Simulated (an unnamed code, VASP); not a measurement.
BaTe in VASP and in the unnamed code

```
Ba Te
1.0
     0.00000    3.69558    3.48945
     3.69558    0.00000    3.48945
     3.69558    3.69558    0.00000
Ba Te
1 1
Direct
  0.00000 0.00000 0.00000
  0.50000 0.50000 0.50000
```

Change from the starting cell: epitaxial_xy strain +4.6%.

Alike in both runs: task single point; functional PBE; k mesh 6 × 6 × 6; occupations fermi-dirac, width 0.02 eV; no spin polarisation.

```csv
,VASP,unnamed code
version,VASP 6.6.1,unnamed code
potentials or method,"VASP PAW PBE potentials, release 64 (Ba_sv, Te)","plane waves, PAW"
plane-wave cutoff (eV),520,420
valence electrons in the cell,16,26
```

```tsv
	VASP	unnamed code	unnamed code less VASP
gap on the k mesh at the Fermi level (eV)	1.65	1.72	+0.072
pressure (GPa)	-1.4	-1.7	-0.23
traceless stress, the component that is largest in VASP (GPa)	1.74	1.63	-0.118
```

VASP's potentials hold 16 valence electrons a cell and the unnamed code's 26, so a difference there can come from the potentials and not from the codes.

Neither program's run includes spin-orbit coupling.
